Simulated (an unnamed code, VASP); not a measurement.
**Two plane-wave programs on MnSb**

```
Mn Sb
1.0
     4.11136    0.00000    0.00000
     0.00000    4.11136    0.00000
     0.00000    0.00000    2.70699
Mn Sb
1 1
Direct
  0.00000 0.00000 0.50000
  0.50000 0.50000 0.50000
```

Alike in both runs: task single point; functional PBE; k mesh 4 × 4 × 6; occupations gaussian, width 0.1 eV; collinear spin.

|  | VASP | unnamed code |
| --- | --- | --- |
| version | VASP 6.6.1 | unnamed code |
| potentials or method | VASP PAW PBE potentials, release 64 (Mn_pv, Sb) | scalar-relativistic, plane waves, PAW |
| plane-wave cutoff (eV) | 520 | 420 |
| valence electrons in the cell | 18 | 30 |

The unnamed code gave:

| Quantity | Value |
| --- | --- |
| gap on the k mesh at the Fermi level (eV) | none |
| pressure (GPa) | 3.1 |
| traceless stress, the component that is largest in VASP (GPa) | 21.53 |
| net moment per atom (μB) | 1.90 |
| size of the moment on the site where the two differ most (μB) | 0.07 |

**Question.** Which values does VASP return?

**Answer.** gap on the k mesh at the Fermi level (eV): none; pressure (GPa): 3.3; traceless stress, the component that is largest in VASP (GPa): 21.67; net moment per atom (μB): 1.90; size of the moment on the site where the two differ most (μB): 0.07.

Site moments also hang on the region over which each program counts them. A gap of «none» marks a metal or a gap that the smearing closes. VASP's potentials hold 18 valence electrons a cell and the unnamed code's 30, so a difference there can come from the potentials and not from the codes.

The k mesh is coarse, so the values compare programs but aren't converged. Neither program's run includes spin-orbit coupling.

How long it took:

- unnamed code: 4.5 s of wall time on 1 thread of an Intel Xeon Platinum 8375C (Ice Lake), started by `dft run input.yaml --threads 1 --pin off --max-ram 2048MiB --backend cpu --events-out ev --progress --plain --runs-dir out`.

Each run was timed once on a shared host, so it is rough. A time includes anything else that the run computed. The unnamed code was a development build. These times show the scale of the cost.
